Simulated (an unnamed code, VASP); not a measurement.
# Li3SeF: VASP beside the unnamed code

Contents of INCAR:

```
SYSTEM = Li3SeF
PREC = Accurate
ENCUT = 520
EDIFF = 1E-7
ISMEAR = 0
SIGMA = 0.1
LREAL = .FALSE.
LASPH = .TRUE.
NELM = 100
ALGO = Normal
ISIF = 2
LWAVE = .FALSE.
LCHARG = .FALSE.
GGA = PE
NBANDS = 33
```

The input KPOINTS:

```
regular mesh
0
G
  4 4 2
  0 0 0
```

The input POSCAR:

```
Li3SeF
1.0
    0.0000000000      3.9965616007      0.0000000000
    0.0000000000      0.0000000000      3.9965616007
    7.9931232015      0.0000000000      0.0000000000
Li Se F
6 2 2
Direct
    1.0000000000      1.0000000000      0.2500000000
    1.0000000000      1.0000000000      0.7500000000
    0.5000000000      0.0000000000      0.5000000000
    0.5000000000      1.0000000000      1.0000000000
    1.0000000000      0.5000000000      0.5000000000
    1.0000000000      0.5000000000      0.0000000000
    0.5000000000      0.5000000000      0.2500000000
    0.5000000000      0.5000000000      0.7500000000
    0.0000000000      0.0000000000      0.5000000000
    0.0000000000      0.0000000000      1.0000000000
```

Input for the unnamed code:

```yaml
crystal:
  lattice:
    - [0.0, 3.9965616007, 0.0]
    - [0.0, 0.0, 3.9965616007]
    - [7.9931232015, 0.0, 0.0]
  atoms:
    - { symbol: Li, position: [1.0, 1.0, 0.25] }
    - { symbol: Li, position: [1.0, 1.0, 0.75] }
    - { symbol: Li, position: [0.5, 0.0, 0.5] }
    - { symbol: Li, position: [0.5, 1.0, 1.0] }
    - { symbol: Li, position: [1.0, 0.5, 0.5] }
    - { symbol: Li, position: [1.0, 0.5, 0.0] }
    - { symbol: Se, position: [0.5, 0.5, 0.25] }
    - { symbol: Se, position: [0.5, 0.5, 0.75] }
    - { symbol: F, position: [0.0, 0.0, 0.5] }
    - { symbol: F, position: [0.0, 0.0, 1.0] }
basis:
  ecutwfc: 420
kpoints:
  mp_grid: { grid: [4, 4, 2] }
hamiltonian:
  xc: pbe
scf:
  occupations: { method: gaussian, width: 0.1 }
  lower_state_search: "off"
output:
  forces: true
  stress: true
  eigenvalues: true
```

Alike in both runs: task single point; functional PBE; k mesh 4 × 4 × 2; occupations gaussian, width 0.1 eV; no spin polarisation.

|  | VASP | unnamed code |
| --- | --- | --- |
| version | VASP 6.6.1 | unnamed code |
| potentials or method | VASP PAW PBE potentials, release 64 (Li_sv, Se, F) | scalar-relativistic, plane waves, PAW |
| plane-wave cutoff (eV) | 520 | 420 |
| valence electrons in the cell | 44 | 64 |

|  | VASP | unnamed code | unnamed code less VASP |
| --- | --- | --- | --- |
| gap on the k mesh at the Fermi level (eV) | 3.75 | 3.73 | -0.017 |
| least direct gap on the mesh (eV) | 4.05 | 4.04 | -0.003 |

VASP's potentials hold 44 valence electrons a cell and the unnamed code's 64, so a difference there can come from the potentials and not from the codes.

Noted on VASP's run: the cutoff is under 1.25 times that of the potentials, so the pressure is a little rough.

Cost of the runs:

- unnamed code: 4.3 s of wall time on 1 thread of an Arm Neoverse V1, started by `dft run input.yaml --threads 1 --pin off --max-ram 2048MiB --backend cpu --events-out ev --progress --plain --runs-dir out`.

Each run was timed once on a host shared with other jobs, which can slow it. A run may also have computed things that aren't shown. The unnamed code was a development build. These times show the scale of the cost.
